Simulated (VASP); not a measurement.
Set up this calculation in VASP 6.6.1, as the native input.

```
Task                   : single point
Functional             : PBE
Potentials or basis    : VASP PAW PBE potentials, release 64 (Ge_d, Si)
Cutoff                 : 500 eV
k mesh                 : 6 × 6 × 4
Occupations            : gaussian, width 0.1 eV
Spin                   : no spin polarisation
Dipole correction      : no
Further INCAR settings : ALGO = Normal; EDIFF = 1e-06; NBANDS = 31
```

The structure of Si7Ge lies in POSCAR:

```
Si7Ge
1.0
    0.0000000000     -2.7296875000     -2.7296875000
    2.7296875000      5.4593750000     -2.7296875000
    5.4593750000     -2.7296875000      2.7296875000
Ge Si
1 7
Direct
    0.7500000000      0.5000000000      0.2500000000
    0.5000000000      0.0000000000      0.5000000000
    0.2500000000      0.5000000000      0.7500000000
    0.0000000000      0.0000000000      0.0000000000
    0.8125000000      0.6250000000      0.9375000000
    0.5625000000      0.1250000000      0.1875000000
    0.3125000000      0.6250000000      0.4375000000
    0.0625000000      0.1250000000      0.6875000000
```

The input as run:

INCAR

```
SYSTEM = Si7Ge
PREC = Accurate ; ENCUT = 500
EDIFF = 1E-6 ; ISMEAR = 0
SIGMA = 0.1 ; LREAL = .FALSE.
LASPH = .TRUE. ; NELM = 120
ALGO = Normal ; ISIF = 2
LWAVE = .FALSE. ; LCHARG = .TRUE.
GGA = PE ; LELF = .TRUE.
LVHAR = .TRUE. ; NBANDS = 31
GGA_COMPAT = .FALSE.
```

KPOINTS

```
Automatic mesh
0
G
  6 6 4
  0 0 0
```

Potentials or basis: VASP PAW PBE potentials, release 64 (Ge_d, Si).

Launch:

```sh
$ cat potpaw_PBE.64/Ge_d/POTCAR potpaw_PBE.64/Si/POTCAR > POTCAR
$ mpirun -np 1 vasp_std > vasp.out
```

Results of the run:

- Pressure: 2.0 GPa
- Largest force: 0.548 eV/Å
- Band gap on the k mesh: 0.65 eV (least direct gap 0.91 eV)

It took 2.7 min on 1 thread of Oxide Virtual Turin-like Processor (shared host), peak memory 0.32 GiB.
